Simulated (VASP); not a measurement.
# MgSi4N2 (F-43m) in VASP: relaxation of cell and atoms with PBE

Aim: the relaxation of cell and atoms of MgSi4N2 with PBE.

All numbers are computed with VASP 6.6.1; they aren't measurements. Logs are shortened: lines on timing, memory, paths and dates and some standing lists are left out, and cuts for length are marked.

## Step 1: The cell of the first run

It takes space group F-43m (No. 216, cubic). The conventional cell has a = 7.386 Å, b = 7.386 Å, c = 7.386 Å, α = 90.00°, β = 90.00°, γ = 90.00°. Mg (site symmetry -43m) has 12 Si at 3.02 Å and 10 N at 3.20 to 3.69 Å within 4.0 Å. Si (site symmetry 3m) has 3 Si at 1.83 Å and 1 N at 2.08 Å within 2.4 Å. N (site symmetry -43m) has 12 Si at 3.18 Å and 4 Mg at 3.20 Å and 4 N at 3.20 Å within 4.2 Å. Within 2.8 Å of N (site symmetry -43m) lie 4 Si at 2.08 Å.

The cell was generated, and may not be a known phase.

## Step 2: Relaxation of cell and atoms, PBE

Input file INCAR:

```
SYSTEM = MgSi4N2
PREC = Accurate
ENCUT = 600
EDIFF = 1E-7
ISMEAR = 0
SIGMA = 0.2
LREAL = .False.
LASPH = .True.
NELM = 120
ALGO = Normal
ISIF = 3
LWAVE = .False.
LCHARG = .False.
GGA = PE
IBRION = 2
NSW = 36
EDIFFG = -0.08
GGA_COMPAT = .False.
NELMIN = 4
```

Input file KPOINTS:

```
regular mesh
0
Gamma
  4 4 4
  0 0 0
```

Input file POSCAR:

```
MgSi4N2
1.0
    0.0000000000      3.6928006800      3.6928006800
    3.6928006800      0.0000000000      3.6928006800
    3.6928006800      3.6928006800      0.0000000000
Mg Si N
1 4 2
Direct
    0.7500000000      0.7500000000      0.7500000000
    0.4125656900      0.4125656900      0.4125656900
    0.4125656900      0.4125656900      0.7623029400
    0.4125656900      0.7623029400      0.4125656900
    0.7623029400      0.4125656900      0.4125656900
    0.0000000000      0.0000000000      0.0000000000
    0.2500000000      0.2500000000      0.2500000000
```

Potentials or basis: VASP PAW PBE potentials, release 64 (Mg, Si, N).

Started as:

```sh
$ cat potpaw_PBE.64/Mg/POTCAR potpaw_PBE.64/Si/POTCAR potpaw_PBE.64/N/POTCAR > POTCAR
$ mpirun -np 1 vasp_std > vasp.out
```

OUTCAR:

```text
SYSTEM = MgSi4N2
   PREC = Accurate
   ENCUT = 600
   EDIFF = 1E-7
   ISMEAR = 0
   LREAL = .False.
   LASPH = .True.
   NELM = 120
   ISIF = 3
   GGA = PE
   IBRION = 2
   NSW = 36
   EDIFFG = -0.08
   NELMIN = 4

 ion  position               nearest neighbor table
   1  0.750  0.750  0.750-   4 3.02   5 3.02   3 3.02   2 3.02   2 3.02   2 3.02   4 3.02   4 3.02
                             5 3.02   3 3.02   3 3.02   5 3.02
   2  0.413  0.413  0.413-   3 1.83   4 1.83   5 1.83   7 2.08   1 3.02   1 3.02   1 3.02
   3  0.413  0.413  0.762-   2 1.83   4 1.83   5 1.83   7 2.08   1 3.02   1 3.02   1 3.02
   4  0.413  0.762  0.413-   2 1.83   3 1.83   5 1.83   7 2.08   1 3.02   1 3.02   1 3.02
   5  0.762  0.413  0.413-   2 1.83   3 1.83   4 1.83   7 2.08   1 3.02   1 3.02   1 3.02
   6  0.000  0.000  0.000-
   7  0.250  0.250  0.250-   3 2.08   4 2.08   5 2.08   2 2.08

  LATTYP: Found a face centered cubic cell.
 ALAT       =     7.3856013600

  Lattice vectors:

 A1 = (   0.0000000000,   3.6928006800,   3.6928006800)
 A2 = (   3.6928006800,   0.0000000000,   3.6928006800)
 A3 = (   3.6928006800,   3.6928006800,   0.0000000000)

Analysis of symmetry for initial positions (statically):
=====================================================================
 Subroutine PRICEL returns:
 Original cell was already a primitive cell.

 Routine SETGRP: Setting up the symmetry group for a
 face centered cubic supercell.

 Subroutine GETGRP returns: Found 24 space group operations
 (whereof 24 operations were pure point group operations)
 out of a pool of 48 trial point group operations.

The static configuration has the point symmetry T_d .

Analysis of symmetry for dynamics (positions and initial velocities):
=====================================================================
 Subroutine PRICEL returns:
 Original cell was already a primitive cell.

 Routine SETGRP: Setting up the symmetry group for a
 face centered cubic supercell.

 Subroutine GETGRP returns: Found 24 space group operations
 (whereof 24 operations were pure point group operations)
 out of a pool of 48 trial point group operations.

The dynamic configuration has the point symmetry T_d .

 Subroutine INISYM returns: Found 24 space group operations
 (whereof 24 operations are pure point group operations),
 and found     1 'primitive' translations

----------------------------------------------------------------------------------------

                                     Primitive cell

  volume of cell :     100.7158

[... 87 lines left out ...]
   ISIF   =      3    stress and relaxation
   ISYM   =      2    0-nonsym 1-usesym 2-fastsym
   POTIM  = 0.5000    time-step for ionic-motion
   TEBEG  =    0.0;   TEEND  =   0.0 temperature during run
   PSTRESS=    0.0 pullay stress
   NELECT =      28.0000    total number of electrons
   NUPDOWN=      -1.0000    fix difference up-down
   EMIN   =  10.00;   EMAX   =-10.00  energy-range for DOS
   EFERMI =   0.00;   METHOD = LEGACY
   ISMEAR =     0;   SIGMA  =   0.20  broadening in eV -4-tet -1-fermi 0-gaus
   EFERMI_NEDOS =   21; number of points for ismear=-14 and -15
   IALGO  =     38    algorithm
   IMIX   =      4    mixing-type and parameters
     AMIX     =   0.40;   BMIX     =  1.00
     AMIX_MAG =   1.60;   BMIX_MAG =  1.00
  volume/ion in A,a.u.               =      14.39        97.09
  Fermi-wavevector in a.u.,A,eV,Ry     =   1.068468  2.019112 15.532744  1.141625
  Thomas-Fermi vector in A             =   2.204117
   LORBIT       =      0    0 simple, 1 ext, 2 COOP (PROOUT), +10 PAW based schemes
   GGA     = PE    functional components
   LHFCALC =     F    Hartree Fock is set to
   AEXX    =    0.0000 exact exchange contribution
   IVDW    =     0    specifies the selected vdW correction
   LEPSILON=     F    determine dielectric tensor
   LRPA    =     F    only Hartree local field effects (RPA)
 conjugate gradient relaxation of ions
 non-spin polarized calculation
 Gauss-broadening in eV      SIGMA  =   0.20
  energy-cutoff  :      600.00
  volume of cell :      100.72
 maximum number of plane-waves:      3383
 NGX is ok and might be reduce to    42

--------------------------------------- Ionic step        1  -------------------------------------------

 number of electron      28.0000000 magnetization

 Free energy of the ion-electron system (eV)
  ---------------------------------------------------
  ext. energy  EPLUGINS =         0.00000000
  ---------------------------------------------------
  free energy    TOTEN  =       -18.26013236 eV

  energy without entropy =      -18.12832699  energy(sigma->0) =      -18.19422967

------------------------ aborting loop because EDIFF is reached ----------------------------------------

  FORCE on cell =-STRESS in cart. coord.  units (eV):
  Direction    XX          YY          ZZ          XY          YZ          ZX
  --------------------------------------------------------------------------------------
  -------------------------------------------------------------------------------------
  Total       31.0116884     31.0116884     31.0116884     -0.0000000      0.0000000     -0.0000000
  in kB      493.3309893    493.3309893    493.3309893     -0.0000000      0.0000000     -0.0000000
  external PRESSURE =     493.3309893 kB  Pullay stress =       0.0000000 kB
[... 28 lines left out ...]
--------------------------------------- Ionic step        2  -------------------------------------------

 number of electron      28.0000001 magnetization

 E-fermi :   0.8452     XC(G=0):  -6.9803

 val. band max:        0.7909306658   @ k =   0.2500   0.0000   0.0000
 cond. band min:       0.8612340006   @ k =  -0.2500   0.5000   0.2500
 fundamental gap:      0.0703033347
 Fermi energy:         0.8452194746

 k-point     1 :       0.0000    0.0000    0.0000
  band No.  band energies     occupation
      1     -22.8079      2.00000
      2     -22.8079      2.00000
      3     -22.8079      2.00000
      4     -16.1343      2.00000
      5     -10.4816      2.00000
      6      -3.7872      2.00000
[... 443 lines left out ...]
--------------------------------------- Ionic step        9  -------------------------------------------

 number of electron      27.9999998 magnetization

 Free energy of the ion-electron system (eV)
  ---------------------------------------------------
  ext. energy  EPLUGINS =         0.00000000
  ---------------------------------------------------
  free energy    TOTEN  =       -32.08891870 eV

  energy without entropy =      -31.96945643  energy(sigma->0) =      -32.02918756

 E-fermi :   6.2837     XC(G=0): -10.0472

 val. band max:        6.2776266303   @ k =   0.5000   0.0000   0.0000
 cond. band min:       6.3559686992   @ k =   0.5000   0.5000   0.0000
 fundamental gap:      0.0783420689
 Fermi energy:         6.2837206831

 k-point     1 :       0.0000    0.0000    0.0000
  band No.  band energies     occupation
      1     -12.8281      2.00000
      2      -6.2932      2.00000
      3      -4.9327      2.00000
      4      -2.9763      2.00000
      5      -2.9763      2.00000
      6      -2.9763      2.00000
[... 191 lines left out ...]
  FREE ENERGIE OF THE ION-ELECTRON SYSTEM (eV)
  ---------------------------------------------------
  free  energy   TOTEN  =       -32.0889186991 eV

  energy  without entropy=      -31.9694564307  energy(sigma->0) =      -32.02918756

 reached required accuracy - stopping structural energy minimisation
```

OSZICAR:

```text
N       E                     dE             d eps       ncg     rms          rms(c)
DAV:   1     0.130008474325E+03    0.13001E+03   -0.13417E+04   288   0.151E+03
DAV:   2    -0.149958638812E+02   -0.14500E+03   -0.14230E+03   380   0.241E+02
DAV:   3    -0.263244390206E+02   -0.11329E+02   -0.10867E+02   390   0.689E+01
[... 120 lines left out ...]
DAV:   6    -0.320889194078E+02    0.13751E-04   -0.53285E-05   422   0.546E-02    0.849E-03
DAV:   7    -0.320889192904E+02    0.11736E-06   -0.14117E-05   312   0.226E-02    0.463E-03
DAV:   8    -0.320889188330E+02    0.45746E-06   -0.13160E-06   378   0.920E-03    0.137E-03
DAV:   9    -0.320889186921E+02    0.14086E-06   -0.25607E-07   252   0.439E-03    0.635E-04
DAV:  10    -0.320889186991E+02   -0.69485E-08   -0.45771E-08   158   0.156E-03
   9 F= -.32088919E+02 E0= -.32029188E+02  d E =-.130023E-02
```

CONTCAR:

```text
MgSi4N2
   1.00000000000000
    -0.0000000000000000    3.7864359675790364    3.7864359675790364
     3.7864359675790364    0.0000000000000000    3.7864359675790364
     3.7864359675790364    3.7864359675790364   -0.0000000000000000
  Mg              Si              N
     1     4     2
Direct
     0.7500000000000000    0.7500000000000000    0.7500000000000000
     0.3870522448041087    0.3870522448041087    0.3870522448041087
     0.3870522448041087    0.3870522448041087    0.8388432755876746
     0.3870522448041087    0.8388432755876746    0.3870522448041087
     0.8388432755876747    0.3870522448041087    0.3870522448041087
     0.0000000000000000    0.0000000000000000    0.0000000000000000
     0.2500000000000000    0.2500000000000000    0.2500000000000000

  0.00000000E+00  0.00000000E+00  0.00000000E+00
  0.00000000E+00  0.00000000E+00  0.00000000E+00
  0.00000000E+00  0.00000000E+00  0.00000000E+00
  0.00000000E+00  0.00000000E+00  0.00000000E+00
  0.00000000E+00  0.00000000E+00  0.00000000E+00
  0.00000000E+00  0.00000000E+00  0.00000000E+00
  0.00000000E+00  0.00000000E+00  0.00000000E+00
```

Run time: 4.3 min. Hardware: 1 thread of Intel Xeon 8481C, shared host; peak memory 0.28 GiB.

Results:

```yaml
Free_energy: -32.0889 eV
Relaxed_volume: 15.51 Å³/atom
Relaxed_cell: a = 5.355 Å, b = 5.355 Å, c = 5.355 Å, α = 60.00°, β = 60.00°, γ = 60.00°
Space_group_after_relaxing_to_0.1_Å: F-43m (No. 216)
Pressure_after_relaxing: 0.0 GPa
Largest_force_after_relaxing: 0.006 eV/Å
Band_gap_on_the_k_mesh: zero (bands 14 and 15 overlap by 1.42 eV)
```

Forces on the atoms (eV/Å):
```
Mg   0.000  0.000  0.000
Si   0.004  0.004  0.004
Si  -0.004 -0.004  0.004
Si  -0.004  0.004 -0.004
Si   0.004 -0.004 -0.004
N    0.000  0.000  0.000
N    0.000  0.000  0.000
```

Final structure:
```
CELL_PARAMETERS angstrom
0.00000 3.78644 3.78644
3.78644 0.00000 3.78644
3.78644 3.78644 0.00000
ATOMIC_POSITIONS crystal
Mg 0.75000 0.75000 0.75000
Si 0.38705 0.38705 0.38705
Si 0.38705 0.38705 0.83884
Si 0.38705 0.83884 0.38705
Si 0.83884 0.38705 0.38705
N 0.00000 0.00000 0.00000
N 0.25000 0.25000 0.25000
```

Caveat: the k points lie up to 0.36 Å⁻¹ apart in the final cell, too coarse for converged energies and pressures of a metal.

The gap in the log of VASP goes by the Fermi energy; the results here count the filled bands.